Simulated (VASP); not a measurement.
Runs of VASP 6.6.1 on Al3BN2. The structure is that of space group P6/mmm (No. 191), or close to it. The cells are those of the table. The cell was generated, and may not be a known phase.

```tsv
task	spin	cell	k mesh	cutoff (eV)	gap on the mesh (eV)	pressure (GPa)	moment (μB)
single point	collinear, ferromagnetic start	a = 5.147, b = 5.147, c = 2.699 Å, angles 90.0, 90.0, 120.0°, 6 atoms	6 × 6 × 4	520	none	-0.4	(a)
single point	off	a = 5.136, b = 5.136, c = 2.711 Å, angles 90.0, 90.0, 120.0°, 6 atoms	12 × 12 × 14	520	none	-0.2	-
single point	collinear, ferromagnetic start	a = 5.653, b = 5.653, c = 5.898 Å, angles 90.0, 90.0, 120.0°, 6 atoms	6 × 6 × 4	520	none	-8.0	4.47
relaxation of cell and atoms	off	relaxed from a = 5.147, b = 5.147, c = 2.699 Å, angles 90.0, 90.0, 120.0°, 6 atoms	6 × 6 × 6	600	none	0.0	-
single point	off	a = 5.131, b = 5.131, c = 2.714 Å, angles 90.0, 90.0, 120.0°, 6 atoms	6 × 6 × 6	520	none	(b)	-
```

Alike in all rows: level PBE; potentials or basis VASP PAW PBE potentials, release 64 (Al, B, N); smearing gaussian 0.1 eV.

Q: Estimate the missing entries.

A: (a) 0.30; (b) -0.1.

Caveats: some runs use coarse meshes; a moment this small can come from the mesh or the smearing (at least some runs); the cell stands under tension (at least some runs).

A gap of «none» marks levels without a gap at the run's occupations.

Wall times with 6 atoms in the input: PBE cell relaxation, 35 s; PBE single point (4 runs), 18 s to 2.5 min each. They ran on one MPI rank of Intel Xeon Platinum 8488C (Sapphire Rapids). Launch command: `mpirun -np 1 vasp_std > vasp.out`. Each time covers all that its run computed. The hosts were shared, so the times are rough.
